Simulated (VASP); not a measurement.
Write the native input for VASP 6.6.1 that does the following.

- Task: single point
- Functional: PBE
- Dispersion: D4
- Potentials or basis: VASP PAW PBE potentials, release 64 (B, As)
- Cutoff: 420 eV
- k mesh: 12 × 12 × 1
- Occupations: gaussian, width 0.03 eV
- Spin: no spin polarisation
- Dipole correction: yes
- Further INCAR settings: ALGO = Normal; EDIFF = 1e-06; NBANDS = 11; NELMDL = -8

The structure of BAs lies in POSCAR:

```
BAs
1.0
    3.3800000000      0.0000000000      0.0000000000
   -1.6900000000      2.9271658648      0.0000000000
    0.0000000000      0.0000000000     14.0000000000
B As
1 1
Direct
    0.3333330000      0.6666670000      0.5000000000
    0.6666670000      0.3333330000      0.5000000000
```

The input as run:

INCAR

```
  ALGO = Normal
  DIPOL = 0.5 0.5 0.500
  EDIFF = 1E-6
  ENCUT = 420
  GGA = PE
  GGA_COMPAT = F
  IDIPOL = 3
  ISIF = 2
  ISMEAR = 0
  IVDW = 13
  LASPH = T
  LCHARG = T
  LDIPOL = T
  LELF = T
  LREAL = F
  LVACPOTAV = T
  LVHAR = T
  LWAVE = F
  NBANDS = 11
  NELM = 120
  NELMDL = -8
  PREC = Accurate
  SIGMA = 0.03
```

KPOINTS

```
k-points
0
Gamma
  12 12 1
```

Potentials or basis: VASP PAW PBE potentials, release 64 (B, As).

The run is started by

```sh
$ cat potpaw_PBE.64/B/POTCAR potpaw_PBE.64/As/POTCAR > POTCAR
$ mpirun -np 1 vasp_std > vasp.out
```

Results of the run:

The band gap on the k mesh is 0.75 eV and the dispersion energy per atom is -0.161 eV.

Caveat: semilocal functionals underestimate gaps, and a narrow one can read as zero.

Wall time 28 s on 1 thread of AMD EPYC 7R13 Processor (Zen 3), with other jobs on the host, peak memory 0.19 GiB.
